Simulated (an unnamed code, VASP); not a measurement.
## Two plane-wave programs on LiH

```
Li H
1.0
     2.53762    0.00000    0.00000
     0.00000    2.53762    0.00000
     0.00000    0.00000    3.40707
Li H
1 1
Cartesian
  0.0000 0.0000 0.0000
  1.2688 1.2688 0.0000
```

Alike in both runs: task relaxation of cell and atoms; functional PBE; k mesh 6 × 6 × 6; occupations gaussian, width 0.1 eV; no spin polarisation.

|  | VASP | unnamed code |
| --- | --- | --- |
| version | VASP 6.6.1 | unnamed code |
| potentials or method | VASP PAW PBE potentials, release 64 (Li_sv, H), cutoff 600 eV | scalar-relativistic, plane waves, PAW |
| valence electrons in the cell | 4 | 4 |

```csv
,VASP,unnamed code,unnamed code less VASP
relaxed volume (Å³/atom),12.77,13.95,+1.182
relaxed cell length with the largest relative difference (Å),3.566,3.868,+0.3022
```

One of these differences is far larger than is usual between the two programs; its cause wasn't traced.

The k mesh is coarse, so the values compare programs but aren't converged. Noted on VASP's run: the cutoff is short for stress, so the pressure is rough; the volume moved by over 15 %.

How long it took:

|  | VASP | unnamed code |
| --- | --- | --- |
| wall time | not given | 2.6 s |
| run on | 1 core | 1 thread |
| processor | AMD EPYC 9R45 (Zen 5) | Intel Xeon 6975P-C (Granite Rapids) |
| launch command | `mpirun -np 1 vasp_std > vasp.out` | `dft run input.yaml --threads 1 --pin off --max-ram 2048MiB --backend cpu --events-out ev --progress --plain --runs-dir out` |

Each run was timed once on a shared host, so it is rough. The unnamed code's time covers its whole relaxation, of 8 steps. The unnamed code was a development build.
